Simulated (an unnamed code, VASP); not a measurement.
## Two plane-wave programs on ZnS

Contents of INCAR:

```
SYSTEM = ZnS
PREC = Accurate ; ENCUT = 520
EDIFF = 1E-6 ; ISMEAR = -1
SIGMA = 0.02 ; LREAL = .False.
LASPH = .True. ; NELM = 80
ALGO = Normal ; ISIF = 2
LWAVE = .False. ; LCHARG = .False.
GGA = PE ; IBRION = 2
NSW = 80 ; EDIFFG = -0.02
KPAR = 4
```

File KPOINTS:

```
regular mesh
0
Gamma
  13 13 7
  0 0 0
```

Contents of POSCAR:

```
ZnS
1.0
    3.8227000000      0.0000000000      0.0000000000
   -1.9113500000      3.3105553110      0.0000000000
    0.0000000000      0.0000000000      6.2607000000
Zn S
2 2
Direct
    0.3333333333      0.6666666667      0.0000000000
    0.6666666667      0.3333333333      0.5000000000
    0.3333333333      0.6666666667      0.3748000000
    0.6666666667      0.3333333333      0.8748000000
```

Input for the unnamed code:

```yaml
crystal:
  lattice:
    - [3.8227, 0.0, 0.0]
    - [-1.91135, 3.310555311, 0.0]
    - [0.0, 0.0, 6.2607]
  atoms:
    - { symbol: Zn, position: [0.3333333333, 0.6666666667, 0.0] }
    - { symbol: Zn, position: [0.6666666667, 0.3333333333, 0.5] }
    - { symbol: S, position: [0.3333333333, 0.6666666667, 0.3748] }
    - { symbol: S, position: [0.6666666667, 0.3333333333, 0.8748] }
kpoints:
  mp_grid: { grid: [13, 13, 7] }
scf:
  occupations: { method: fermi_dirac, width: 0.02 }
hamiltonian:
  xc: pbe
  pseudopotentials: { kind: paw }
output:
  forces: true
  stress: true
  populations: true
  efg:
    quadrupole_moments_barn: { Zn: 0.122, S: -0.0694 }
    contact_densities: true
  write_density: true
  write_potential: true
  elf: true
  volumetric_format: npy
relax:
  f_tol: 0.02
  max_steps: 60
```

Alike in both runs: task relaxation of the atoms; functional PBE; k mesh 13 × 13 × 7; occupations fermi-dirac, width 0.02 eV; no spin polarisation.

|  | VASP | unnamed code |
| --- | --- | --- |
| version | VASP 6.6.1 | unnamed code |
| potentials or method | VASP PAW PBE potentials, release 64 (Zn, S) | plane-wave PAW, scalar-relativistic |
| plane-wave cutoff (eV) | 520 | 420 |
| valence electrons in the cell | 36 | 36 |

|  | VASP | unnamed code | unnamed code less VASP |
| --- | --- | --- | --- |
| gap on the k mesh at the Fermi level, each at its own relaxed structure (eV) | 2.17 | 2.17 | -0.004 |

The unnamed code's warnings: stress scf threshold loose.

Noted on VASP's run: the relaxation stopped at its first step, so nothing moved.

Time and hardware:

|  | unnamed code | VASP |
| --- | --- | --- |
| wall time | 20 s | not given |
| run on | 1 thread | 4 cores (one MPI rank each) |
| processor | Intel Xeon 6975P-C (Granite Rapids) | AMD EPYC 7R43 (Zen 3) |
| launch command | `dft run input.yaml --threads 1 --pin off --max-ram 3072MiB --backend cpu --events-out ev --progress --plain --runs-dir out` | `mpirun -np 4 vasp_std > vasp.out` |

Each run was timed once on a shared host, so it is rough. The unnamed code's time covers its whole relaxation, of 2 steps. The unnamed code was a development build.
